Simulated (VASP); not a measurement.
# NiGe (Cmmm) in VASP: further runs, part 2 of 2

VASP 6.6.1. Earlier steps stand in the parts before.

**3. Relaxation of cell and atoms, PBE, collinear spin, ferromagnetic start**

This run uses another cell than the first one, of 14.95 Å³/atom.

INCAR reads:

```
  PREC = Accurate
  ENCUT = 600
  EDIFF = 1E-7
  ISMEAR = 0
  SIGMA = 0.2
  LREAL = F
  LASPH = T
  NELM = 200
  ALGO = Normal
  ISIF = 3
  LWAVE = F
  LCHARG = F
  ISPIN = 2
  MAGMOM = 2 0
  LORBIT = 11
  LMAXMIX = 4
  GGA = PE
  IBRION = 2
  NSW = 36
  EDIFFG = -0.08
  GGA_COMPAT = F
  NELMIN = 4
```

KPOINTS reads:

```
regular mesh
0
Gamma
  8 8 5
```

POSCAR reads:

```
NiGe
1.0
    1.5601634500     -2.1794522400      0.0000000000
    1.5601634500      2.1794522400      0.0000000000
    0.0000000000      0.0000000000      4.3958499800
Ni Ge
1 1
Direct
    0.5000000000      0.5000000000      0.5000000000
    0.0000000000      0.0000000000      0.0000000000
```

Potentials or basis: VASP PAW PBE potentials, release 64 (Ni, Ge_d).

Launch:

```
$ cat potpaw_PBE.64/Ni/POTCAR potpaw_PBE.64/Ge_d/POTCAR > POTCAR
$ mpirun -np 1 vasp_std > vasp.out
```

OUTCAR:

```text
PREC = Accurate
   ENCUT = 600
   EDIFF = 1E-7
   ISMEAR = 0
   LREAL = F
   LASPH = T
   NELM = 200
   ISIF = 3
   ISPIN = 2
   LORBIT = 11
   GGA = PE
   IBRION = 2
   NSW = 36
   EDIFFG = -0.08
   NELMIN = 4

 ion  position               nearest neighbor table
   1  0.500  0.500  0.500-   2 2.70   2 2.70   2 2.70   2 2.70
   2  0.000  0.000  0.000-   1 2.70   1 2.70   1 2.70   1 2.70

  LATTYP: Found a base centered orthorhombic cell.
 ALAT       =     3.1203269000
 B/A-ratio  =     1.3969384041
 C/A-ratio  =     1.4087786700

  Lattice vectors:

 A1 = (   1.5601634500,  -2.1794522400,   0.0000000000)
 A2 = (   1.5601634500,   2.1794522400,   0.0000000000)
 A3 = (   0.0000000000,   0.0000000000,   4.3958499800)

Analysis of symmetry for initial positions (statically):
[... 503 lines left out ...]
  energy without entropy =       -9.93469243  energy(sigma->0) =       -9.94522346

 E-fermi :   8.8669     XC(G=0): -12.4559

 val. band max:        8.7978139664   @ k =   0.3750   0.3750   0.0000
 cond. band min:       8.8884529509   @ k =   0.5000   0.1250   0.4000
 fundamental gap:      0.0906389844
 Fermi energy:         8.8669099984

 spin component 1

 k-point     1 :       0.0000    0.0000    0.0000
  band No.  band energies     occupation
      1     -16.1782      1.00000
      2     -16.1329      1.00000
      3     -16.0248      1.00000
      4     -16.0046      1.00000
      5     -15.9954      1.00000
      6      -4.3848      1.00000
[... 459 lines left out ...]
      6      -2.6937      1.00000
[... 9 lines left out ...]
     16      18.0847      0.00000
     17      19.3670      0.00000

 [... further k-points ...]

 spin component 2

 k-point     1 :       0.0000    0.0000    0.0000
  band No.  band energies     occupation
      1     -16.1782      1.00000
      2     -16.1329      1.00000
      3     -16.0248      1.00000
      4     -16.0046      1.00000
      5     -15.9954      1.00000
      6      -4.3848      1.00000
[... 500 lines left out ...]
  FREE ENERGIE OF THE ION-ELECTRON SYSTEM (eV)
  ---------------------------------------------------
  free  energy   TOTEN  =        -9.9557544941 eV

  energy  without entropy=       -9.9346924270  energy(sigma->0) =       -9.94522346

 reached required accuracy - stopping structural energy minimisation

 total charge

# of ion       s       p       d       tot
------------------------------------------
    1        0.390   0.409   8.463   9.262
    2        1.176   1.098  10.076  12.351
--------------------------------------------------
tot          1.567   1.507  18.540  21.613

 magnetization (x)

# of ion       s       p       d       tot
------------------------------------------
    1       -0.000  -0.000  -0.000  -0.000
    2       -0.000   0.000   0.000   0.000
--------------------------------------------------
tot         -0.000   0.000  -0.000  -0.000
```

OSZICAR:

```text
N       E                     dE             d eps       ncg     rms          rms(c)
DAV:   1     0.129028773995E+03    0.12903E+03   -0.13374E+04  4461   0.385E+03
DAV:   2     0.230759714548E+01   -0.12672E+03   -0.12387E+03  4317   0.463E+02
DAV:   3    -0.100657939031E+02   -0.12373E+02   -0.12216E+02  4722   0.118E+02
DAV:   4    -0.103212078839E+02   -0.25541E+00   -0.25501E+00  5005   0.184E+01
[... 97 lines left out ...]
DAV:   5    -0.995575991635E+01    0.87201E-04   -0.37838E-04  6074   0.353E-01    0.300E-02
DAV:   6    -0.995575468599E+01    0.52304E-05   -0.30763E-05  5206   0.798E-02    0.124E-02
DAV:   7    -0.995575448436E+01    0.20163E-06   -0.21269E-06  5874   0.177E-02    0.246E-03
DAV:   8    -0.995575449408E+01   -0.97202E-08   -0.17325E-07  2665   0.814E-03
   9 F= -.99557545E+01 E0= -.99452235E+01  d E =-.113196E-02  mag=    -0.0000
```

CONTCAR:

```text
NiGe
   1.00000000000000
     1.5558381588549794   -2.3508150017768354    0.0000000000000000
     1.5558381588549794    2.3508150017768354    0.0000000000000000
     0.0000000000000000    0.0000000000000000    3.7544786131407255
  Ni              Ge
     1     1
Direct
     0.5000000000000000    0.5000000000000000    0.5000000000000000
     0.0000000000000000    0.0000000000000000    0.0000000000000000

  0.00000000E+00  0.00000000E+00  0.00000000E+00
  0.00000000E+00  0.00000000E+00  0.00000000E+00
```

Wall time 8.9 min (1 thread of Oxide Virtual Turin-like, shared host); peak memory 0.19 GiB.

What came out:

| Quantity | Value |
| --- | --- |
| Free energy | -9.9558 eV |
| Relaxed volume | 13.73 Å³/atom |
| Relaxed cell | a = 2.819 Å, b = 2.819 Å, c = 3.754 Å, α = 90.00°, β = 90.00°, γ = 113.00° |
| Space group after relaxing (to 0.1 Å) | Cmmm (No. 65) |
| Energy gained by relaxing | 187.5 meV/atom |
| Ionic steps | 9 |
| Pressure after relaxing | 0.0 GPa |
| Band gap on the k mesh | zero (filled and empty bands overlap) |
| Net moment | 0.00 μB per cell |
| Valence electrons inside the program's atomic spheres | Ni 9.26; Ge 12.35 |

Stress tensor (GPa, compression positive):
```
 0.32  0.00  0.00
 0.00 -0.14  0.00
 0.00  0.00 -0.20
```

Step by step:
```
step  energy change (eV)  largest force (eV/Å)  pressure (GPa)  volume (Å³)
   1              0.0000                0.0000           -8.77        29.89
   2             -0.2889                0.0000            3.35        26.41
   3             -0.2946                0.0000            5.78        25.99
   4             -0.3686                0.0000            2.06        26.91
   5             -0.3729                0.0000            0.95        27.39
   6             -0.3739                0.0000            1.17        27.26
   7             -0.3739                0.0000            1.24        27.24
   8             -0.3744                0.0000           -0.88        27.64
   9             -0.3750                0.0000           -0.01        27.46
```

Final structure:
```cif
data_structure
_symmetry_space_group_name_H-M 'P 1'
_symmetry_Int_Tables_number 1
_cell_length_a 2.8190
_cell_length_b 2.8190
_cell_length_c 3.7545
_cell_angle_alpha 90.000
_cell_angle_beta 90.000
_cell_angle_gamma 113.004
_cell_volume 27.46
loop_
_atom_site_label
_atom_site_type_symbol
_atom_site_fract_x
_atom_site_fract_y
_atom_site_fract_z
_atom_site_occupancy
Ni1 Ni 0.50000 0.50000 0.50000 1
Ge1 Ge 0.00000 0.00000 0.00000 1
```

Caveat: the moments typed at the start vanished in this run.

The gap in the log of VASP goes by the Fermi energy; the results here count the filled bands.